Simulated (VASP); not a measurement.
# Ti2Te2Mo (P-3m1) in VASP: further runs, part 2 of 2

VASP 6.6.1. The steps go on from the part before.

**3. Single point, PBE**

This run uses another cell than the first one, of 20.85 Å³/atom.

INCAR reads:

```
ALGO = Normal
EDIFF = 1E-6
ENCUT = 500
GGA = PE
GGA_COMPAT = F
ISIF = 2
ISMEAR = 0
LASPH = T
LCHARG = F
LREAL = F
LWAVE = F
NBANDS = 33
NELM = 120
PREC = Accurate
SIGMA = 0.2
```

KPOINTS reads:

```
k-points
0
Gamma
  4 4 2
```

POSCAR reads:

```
Ti2Te2Mo
1.0
    4.3735476837     -0.0000000027      0.0000000000
   -2.1867738395      3.7876034001      0.0000000000
    0.0000000000      0.0000000000      6.2927814614
Ti Te Mo
2 2 1
Direct
    0.6666666667      0.3333333333      0.3592691123
    0.3333333333      0.6666666667      0.6407308877
    0.6666666667      0.3333333333      0.7995844371
    0.3333333333      0.6666666667      0.2004155629
    0.0000000000      0.0000000000      0.0000000000
```

Potentials or basis: VASP PAW PBE potentials, release 64 (Ti_sv, Te, Mo_sv).

Run with:

```bash
$ cat potpaw_PBE.64/Ti_sv/POTCAR potpaw_PBE.64/Te/POTCAR potpaw_PBE.64/Mo_sv/POTCAR > POTCAR
$ mpirun -np 1 vasp_std > vasp.out
```

OUTCAR:

```text
EDIFF = 1E-6
   ENCUT = 500
   GGA = PE
   ISIF = 2
   ISMEAR = 0
   LASPH = T
   LREAL = F
   NELM = 120
   PREC = Accurate

 ion  position               nearest neighbor table
   1  0.667  0.333  0.359-   4 2.72   4 2.72   4 2.72   3 2.77
   2  0.333  0.667  0.641-   3 2.72   3 2.72   3 2.72   4 2.77
   3  0.667  0.333  0.800-   2 2.72   2 2.72   2 2.72   1 2.77   5 2.82   5 2.82   5 2.82   4 3.57
                             4 3.57   4 3.57
   4  0.333  0.667  0.200-   1 2.72   1 2.72   1 2.72   2 2.77   5 2.82   5 2.82   5 2.82   3 3.57
                             3 3.57   3 3.57
   5  0.000  0.000  0.000-   3 2.82   4 2.82   4 2.82   3 2.82   3 2.82   4 2.82

  LATTYP: Found a hexagonal cell.
 ALAT       =     4.3735476837
 C/A-ratio  =     1.4388276787

  Lattice vectors:

 A1 = (   4.3735476837,  -0.0000000027,   0.0000000000)
 A2 = (  -2.1867738395,   3.7876034001,   0.0000000000)
 A3 = (   0.0000000000,   0.0000000000,   6.2927814614)

Analysis of symmetry for initial positions (statically):
=====================================================================
 Subroutine PRICEL returns:
 Original cell was already a primitive cell.

 Routine SETGRP: Setting up the symmetry group for a
 hexagonal supercell.

 Subroutine GETGRP returns: Found 12 space group operations
 (whereof 12 operations were pure point group operations)
 out of a pool of 24 trial point group operations.

The static configuration has the point symmetry D_3d.

Analysis of symmetry for dynamics (positions and initial velocities):
=====================================================================
 Subroutine PRICEL returns:
 Original cell was already a primitive cell.

 Routine SETGRP: Setting up the symmetry group for a
 hexagonal supercell.

 Subroutine GETGRP returns: Found 12 space group operations
 (whereof 12 operations were pure point group operations)
[... 110 lines left out ...]
     AMIX     =   0.40;   BMIX     =  1.00
     AMIX_MAG =   1.60;   BMIX_MAG =  1.00
  volume/ion in A,a.u.               =      20.85       140.69
  Fermi-wavevector in a.u.,A,eV,Ry     =   1.281498  2.421679 22.343982  1.642236
  Thomas-Fermi vector in A             =   2.413864
   LORBIT       =      0    0 simple, 1 ext, 2 COOP (PROOUT), +10 PAW based schemes
   GGA     = PE    functional components
   LHFCALC =     F    Hartree Fock is set to
   AEXX    =    0.0000 exact exchange contribution
   IVDW    =     0    specifies the selected vdW correction
   LEPSILON=     F    determine dielectric tensor
   LRPA    =     F    only Hartree local field effects (RPA)
 non-spin polarized calculation
 Gauss-broadening in eV      SIGMA  =   0.20
  energy-cutoff  :      500.00
  volume of cell :      104.24
 maximum number of plane-waves:      2662
 NGX is ok and might be reduce to    32

 number of electron      50.0000005 magnetization

 Free energy of the ion-electron system (eV)
  ---------------------------------------------------
  ext. energy  EPLUGINS =         0.00000000
  ---------------------------------------------------
  free energy    TOTEN  =       -32.09713962 eV

  energy without entropy =      -31.94441381  energy(sigma->0) =      -32.02077671

 E-fermi :   9.6413     XC(G=0): -11.0554

 val. band max:        9.6326767346   @ k =   0.2500   0.2500   0.5000
 cond. band min:       9.7129513822   @ k =   0.0000   0.0000   0.0000
 fundamental gap:      0.0802746476
 Fermi energy:         9.6412779564

 k-point     1 :       0.0000    0.0000    0.0000
  band No.  band energies     occupation
      1     -51.1146      2.00000
      2     -47.4129      2.00000
      3     -47.3816      2.00000
      4     -25.2613      2.00000
      5     -25.2595      2.00000
      6     -25.2595      2.00000
[... 277 lines left out ...]
     32      11.6160      0.00000
     33      11.6175      0.00000

------------------------ aborting loop because EDIFF is reached ----------------------------------------

  FORCE on cell =-STRESS in cart. coord.  units (eV):
  Direction    XX          YY          ZZ          XY          YZ          ZX
  --------------------------------------------------------------------------------------
  -------------------------------------------------------------------------------------
  Total        0.3513351      0.3513351     -0.0172792      0.0000000      0.0000000     -0.0000000
  in kB        5.3999663      5.3999663     -0.2655781      0.0000000      0.0000000     -0.0000000
  external PRESSURE =       3.5114515 kB  Pullay stress =       0.0000000 kB

 VOLUME and BASIS-vectors are now :
 -----------------------------------------------------------------------------
  energy-cutoff  :      500.00
  volume of cell :      104.24
      direct lattice vectors                 reciprocal lattice vectors
     4.373547684 -0.000000003  0.000000000     0.228647330  0.132009597  0.000000000
    -2.186773839  3.787603400  0.000000000     0.000000000  0.264019195  0.000000000
     0.000000000  0.000000000  6.292781461     0.000000000  0.000000000  0.158912240

 POSITION                                       TOTAL-FORCE (eV/Angst)
 -----------------------------------------------------------------------------------
      2.18677      1.26253      2.26080        -0.000000      0.000000     -0.023844
      0.00000      2.52507      4.03198         0.000000     -0.000000      0.023844
      2.18677      1.26253      5.03161         0.000000      0.000000     -0.007038
      0.00000      2.52507      1.26117        -0.000000     -0.000000      0.007038
      0.00000      0.00000      0.00000        -0.000000      0.000000      0.000000
 -----------------------------------------------------------------------------------
    total drift:                               -0.000000     -0.000000      0.000000

  FREE ENERGIE OF THE ION-ELECTRON SYSTEM (eV)
  ---------------------------------------------------
  free  energy   TOTEN  =       -32.0971396168 eV

  energy  without entropy=      -31.9444138113  energy(sigma->0) =      -32.02077671
```

stdout:

```text
POSCAR found type information on POSCAR TiTeMo
 POSCAR found :  3 types and       5 ions
 scaLAPACK will be used
 LDA part: xc-table for (Slater+PW92), standard interpolation
 POSCAR, INCAR and KPOINTS ok, starting setup
 FFT: planning ... GRIDC
 FFT: planning ... GRID_SOFT
 FFT: planning ... GRID
 WAVECAR not read
 entering main loop
```

Run time: 23 s. Hardware: 1 thread of Intel Xeon (Emerald Rapids), shared host; peak memory 0.22 GiB.

What came out:

* Free energy: -32.0971 eV
* Pressure: 0.4 GPa
* Largest force: 0.024 eV/Å
* Band gap on the k mesh: zero (bands 25 and 26 overlap by 0.23 eV)

Forces in eV/Å, atoms in the order of the input:
```
Ti   0.000  0.000 -0.024
Ti   0.000  0.000  0.024
Te   0.000  0.000 -0.007
Te   0.000  0.000  0.007
Mo   0.000  0.000  0.000
```

Caveat: the k points lie up to 0.50 Å⁻¹ apart; spin-orbit coupling is left out, which moves the levels of the heavy elements.

**4. Single point, PBE**

INCAR reads:

```
SYSTEM = Ti2Te2Mo
  ALGO = Normal
  EDIFF = 1E-6
  ENCUT = 500
  GGA = PE
  GGA_COMPAT = .FALSE.
  ISIF = 2
  ISMEAR = 0
  LASPH = .TRUE.
  LCHARG = .FALSE.
  LREAL = .FALSE.
  LWAVE = .FALSE.
  NBANDS = 33
  NELM = 120
  PREC = Accurate
  SIGMA = 0.1
```

KPOINTS reads:

```
k-points
0
G
  6 6 2
  0 0 0
```

POSCAR reads:

```
Ti2Te2Mo
1.0
    3.2545535098      0.0000000000      0.0000000000
   -1.6272767549      2.8185260175      0.0000000000
    0.0000000000      0.0000000000     12.1408692580
Ti Te Mo
2 2 1
Direct
    0.3333333333      0.6666666667      0.1570317857
    0.6666666667      0.3333333333      0.8429682143
    0.6666666667      0.3333333333      0.3338350631
    0.3333333333      0.6666666667      0.6661649369
    0.0000000000      0.0000000000      0.0000000000
```

Run with:

```bash
$ cat potpaw_PBE.64/Ti_sv/POTCAR potpaw_PBE.64/Te/POTCAR potpaw_PBE.64/Mo_sv/POTCAR > POTCAR
$ mpirun -np 1 vasp_std > vasp.out
```

It took 53 s on 1 thread of Intel Xeon 8481C, shared host; peak memory 0.24 GiB.

Results (log left out):

- Free energy: -33.7389 eV
- Pressure: 0.2 GPa
- Largest force: 0.098 eV/Å
- Band gap on the k mesh: zero (bands 25 and 26 overlap by 0.56 eV)

Forces on the atoms (eV/Å):
```
Ti   0.000  0.000  0.058
Ti   0.000  0.000 -0.058
Te   0.000  0.000 -0.098
Te   0.000  0.000  0.098
Mo   0.000  0.000  0.000
```

Stress tensor (GPa, compression positive):
```
 0.50  0.00  0.00
 0.00  0.50  0.00
 0.00  0.00 -0.53
```

Levels at points of the mesh, in eV from the Fermi level:
| k point | band 21 | band 22 | band 23 | band 24 | band 25 | band 26 | band 27 | band 28 | band 29 | band 30 |
| --- | --- | --- | --- | --- | --- | --- | --- | --- | --- | --- |
| (0.00, 0.00, 0.00) | -0.96 | -0.57 | -0.57 | 0.51 | 0.51 | 1.51 | 1.51 | 2.06 | 2.29 | 2.34 |
| (0.50, 0.00, 0.00) | -1.75 | -1.00 | -0.97 | -0.30 | -0.03 | 0.50 | 1.47 | 1.57 | 2.27 | 2.32 |
| (0.00, 0.00, 0.50) | -0.98 | -0.57 | -0.57 | 0.51 | 0.51 | 1.50 | 1.50 | 2.07 | 2.11 | 2.34 |
| (0.50, 0.00, 0.50) | -1.72 | -1.07 | -1.01 | -0.25 | -0.01 | 0.43 | 1.38 | 1.58 | 2.18 | 2.32 |

Caveat: the k points lie up to 0.37 Å⁻¹ apart, too coarse for converged energies and pressures of a metal; spin-orbit coupling is left out, which moves the levels of the heavy elements; this functional lacks dispersion, which binds layers or chains, so the pressure and a relaxed spacing across them are unreliable.

**5. The runs side by side**

```tsv
cell	k mesh	smearing	gap on the mesh (eV)	pressure (GPa)	largest force (eV/Å)
a = 3.255, b = 3.255, c = 12.141 Å, angles 90.0, 90.0, 120.0°, 5 atoms, atomic positions A	5 × 5 × 2	gaussian 0.2 eV	none	0.3	0.01
a = 4.374, b = 4.374, c = 6.293 Å, angles 90.0, 90.0, 120.0°, 5 atoms, atomic positions B	4 × 4 × 2	gaussian 0.2 eV	none	0.4	0.02
a = 3.255, b = 3.255, c = 12.141 Å, angles 90.0, 90.0, 120.0°, 5 atoms, atomic positions A	6 × 6 × 2	gaussian 0.1 eV	none	0.2	0.10
```

Alike in all rows: task single point; level PBE; potentials or basis VASP PAW PBE potentials, release 64 (Ti_sv, Te, Mo_sv); no spin polarisation; cutoff (eV) 500.

Caveats: all runs use coarse meshes; spin-orbit coupling is left out, which moves the levels of the heavy elements; this functional lacks dispersion, which binds layers or chains, so the pressure and a relaxed spacing across them are unreliable (at least some runs).

Absolute energies hang on the potentials; compare differences alone.

The gap in the log of VASP goes by the Fermi energy; the results here count the filled bands.